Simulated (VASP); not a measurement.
# Rb (Cmcm) in VASP: notebook, part 2 of 2

VASP 6.6.1.

## 5. Single point, PBE+D3(BJ) (86.15 Å³/atom)

INCAR

```
PREC = Accurate ; ENCUT = 520
EDIFF = 1E-6 ; ISMEAR = 0
SIGMA = 0.15 ; LREAL = F
LASPH = T ; NELM = 60
ALGO = Fast ; ISIF = 2
LWAVE = F ; LCHARG = F
GGA = PE ; IVDW = 12
NBANDS = 16
```

KPOINTS

```
regular mesh
0
Gamma
  12 12 6
```

POSCAR

```
Rb
1.0
    2.6287457569     -4.6005544804      0.0000000000
    2.6287457569      4.6005544804      0.0000000000
    0.0000000000      0.0000000000      7.1238685977
Rb
2
Direct
    0.8359965595      0.1640034405      0.7500000000
    0.1640034405      0.8359965595      0.2500000000
```

Potentials or basis: VASP PAW PBE potentials, release 64 (Rb_sv).

Run with:

```sh
$ cat potpaw_PBE.64/Rb_sv/POTCAR > POTCAR
$ mpirun -np 1 vasp_std > vasp.out
```

OUTCAR:

```text
PREC = Accurate
   ENCUT = 520
   EDIFF = 1E-6
   ISMEAR = 0
   LREAL = F
   LASPH = T
   NELM = 60
   ISIF = 2
   GGA = PE
   IVDW = 12
 IVDW          = 12

 ion  position               nearest neighbor table
   1  0.836  0.164  0.750-   2 4.67   2 4.67   2 4.70   2 4.70   2 4.70   2 4.70
   2  0.164  0.836  0.250-   1 4.67   1 4.67   1 4.70   1 4.70   1 4.70   1 4.70

  LATTYP: Found a base centered orthorhombic cell.
 ALAT       =     5.2574915138
 B/A-ratio  =     1.7500948764
 C/A-ratio  =     1.3549938367

  Lattice vectors:

 A1 = (   2.6287457569,  -4.6005544804,   0.0000000000)
 A2 = (   2.6287457569,   4.6005544804,   0.0000000000)
 A3 = (   0.0000000000,   0.0000000000,   7.1238685977)

Analysis of symmetry for initial positions (statically):
=====================================================================
 Subroutine PRICEL returns:
 Original cell was already a primitive cell.

 Routine SETGRP: Setting up the symmetry group for a
 base centered orthorhombic supercell.

 Subroutine GETGRP returns: Found  8 space group operations
 (whereof  4 operations were pure point group operations)
 out of a pool of  8 trial point group operations.
[... 165 lines left out ...]

 E-fermi :   0.1513     XC(G=0):  -5.5945

 val. band max:        0.1496290166   @ k =   0.3333   0.2500   0.0000
 cond. band min:       0.1941571073   @ k =   0.4167   0.4167   0.1667
 fundamental gap:      0.0445280906
 Fermi energy:         0.1512897176

 k-point     1 :       0.0000    0.0000    0.0000
  band No.  band energies     occupation
      1     -28.7560      2.00000
      2     -28.7453      2.00000
      3     -12.9402      2.00000
      4     -12.8350      2.00000
      5     -12.8307      2.00000
      6     -12.7936      2.00000
[... 433 lines left out ...]
      3     -12.8950      2.00000
      4     -12.8656      2.00000
      5     -12.8554      2.00000
      6     -12.8273      2.00000
[... 8 lines left out ...]
     15       3.0864      0.00000
     16       3.9957      0.00000

 [... further k-points ...]

------------------------ aborting loop because EDIFF is reached ----------------------------------------

 Edisp (eV)   -0.21292

 E8    (eV) :    -0.1216

  FORCE on cell =-STRESS in cart. coord.  units (eV):
  Direction    XX          YY          ZZ          XY          YZ          ZX
  --------------------------------------------------------------------------------------
  -------------------------------------------------------------------------------------
  Total      -0.16737    -0.15064     0.45278     0.00000    -0.00000     0.00000
  in kB      -1.55623    -1.40066     4.21009     0.00000    -0.00000     0.00000
  external pressure =        0.42 kB  Pullay stress =        0.00 kB

 VOLUME and BASIS-vectors are now :
 -----------------------------------------------------------------------------
  energy-cutoff  :      520.00
  volume of cell :      172.31
      direct lattice vectors                 reciprocal lattice vectors
     2.628745757 -4.600554480  0.000000000     0.190204777 -0.108682552  0.000000000
     2.628745757  4.600554480  0.000000000     0.190204777  0.108682552  0.000000000
     0.000000000  0.000000000  7.123868598     0.000000000  0.000000000  0.140373168

 POSITION                                       TOTAL-FORCE (eV/Angst)
 -----------------------------------------------------------------------------------
      2.62875     -3.09154      5.34290         0.000000      0.002070      0.000000
      2.62875      3.09154      1.78097         0.000000     -0.002070      0.000000
 -----------------------------------------------------------------------------------
    total drift:                               -0.000000     -0.000000      0.000000

  FREE ENERGIE OF THE ION-ELECTRON SYSTEM (eV)
  ---------------------------------------------------
  free  energy   TOTEN  =        -2.0495890036 eV

  energy  without entropy=       -2.0313873851  energy(sigma->0) =       -2.04048819
```

OSZICAR:

```text
N       E                     dE             d eps       ncg     rms          rms(c)
DAV:   1     0.113947271809E+03    0.11395E+03   -0.69597E+03  5504   0.859E+02
DAV:   2     0.994309133714E+01   -0.10400E+03   -0.10048E+03  7568   0.185E+02
DAV:   3    -0.775739729845E+00   -0.10719E+02   -0.10665E+02  7664   0.569E+01
DAV:   4    -0.182761620281E+01   -0.10519E+01   -0.10513E+01  9040   0.123E+01
DAV:   5    -0.183486960535E+01   -0.72534E-02   -0.72531E-02  7512   0.117E+00    0.184E+00
RMM:   6    -0.183504318878E+01   -0.17358E-03   -0.42535E-03  5850   0.350E-01    0.113E+00
RMM:   7    -0.183645131773E+01   -0.14081E-02   -0.83396E-03  6258   0.465E-01    0.725E-02
RMM:   8    -0.183665207983E+01   -0.20076E-03   -0.60847E-04  7441   0.131E-01    0.109E-02
RMM:   9    -0.183666713247E+01   -0.15053E-04   -0.13232E-04  8885   0.496E-02    0.109E-02
RMM:  10    -0.183667094323E+01   -0.38108E-05   -0.23944E-05  9259   0.222E-02    0.637E-03
RMM:  11    -0.183667167462E+01   -0.73140E-06   -0.95750E-06  7799   0.117E-02
   1 F= -.20495890E+01 E0= -.20404882E+01  d E =-.182016E-01
```

Run time: 3 min. Hardware: 1 thread of Intel Xeon 6975P-C (Granite Rapids), shared host; peak memory 0.54 GiB.

What came out:

| Quantity | Value |
| --- | --- |
| Free energy | -2.0496 eV |
| Pressure | 0.0 GPa |
| Band gap on the k mesh | zero (bands 9 and 10 overlap by 2.10 eV) |
| Dispersion energy per atom | -0.106 eV |

Forces on the atoms (eV/Å):
```
Rb   0.000  0.002  0.000
Rb   0.000 -0.002  0.000
```

Levels at points of the mesh, in eV from the Fermi level:
```
           k point  band 7  band 8  band 9  band 10  band 11  band 12
(0.00, 0.00, 0.00)  -12.94  -12.93   -2.05     0.54     1.39     3.05
(0.50, 0.00, 0.00)  -12.98  -12.95   -0.20     0.11     1.39     1.55
(0.50, 0.50, 0.00)  -12.98  -12.94   -0.22     0.08     1.42     1.58
(0.00, 0.00, 0.50)  -12.96  -12.96   -1.15    -1.15     3.01     3.01
(0.50, 0.00, 0.50)  -12.95  -12.95    0.36     0.36     0.87     0.87
(0.50, 0.50, 0.50)  -12.95  -12.95    0.34     0.34     0.86     0.86
```

## 6. Summary

```tsv
cell	further INCAR settings	gap on the mesh (eV)	pressure (GPa)
a = 4.693, b = 4.693, c = 9.080 Å, angles 90.0, 90.0, 120.5°, 2 atoms	ALGO = Fast; EDIFF = 1e-07; NBANDS = 16	none	0.1
a = 5.089, b = 5.089, c = 7.724 Å, angles 90.0, 90.0, 120.5°, 2 atoms	ALGO = Fast; EDIFF = 1e-07; NBANDS = 16	none	0.0
a = 4.887, b = 4.887, c = 8.375 Å, angles 90.0, 90.0, 120.5°, 2 atoms	ALGO = Fast; EDIFF = 1e-07; NBANDS = 16	none	0.0
a = 5.299, b = 5.299, c = 7.124 Å, angles 90.0, 90.0, 120.5°, 2 atoms	ALGO = Fast; EDIFF = 1e-06; NBANDS = 16	none	0.0
```

Alike in all rows: task single point; level PBE+D3(BJ); potentials or basis VASP PAW PBE potentials, release 64 (Rb_sv); no spin polarisation; k mesh 12 × 12 × 6; cutoff (eV) 520; smearing gaussian 0.15 eV.

Absolute energies hang on the potentials; compare differences alone.

The gap in the log of VASP goes by the Fermi energy; the results here count the filled bands.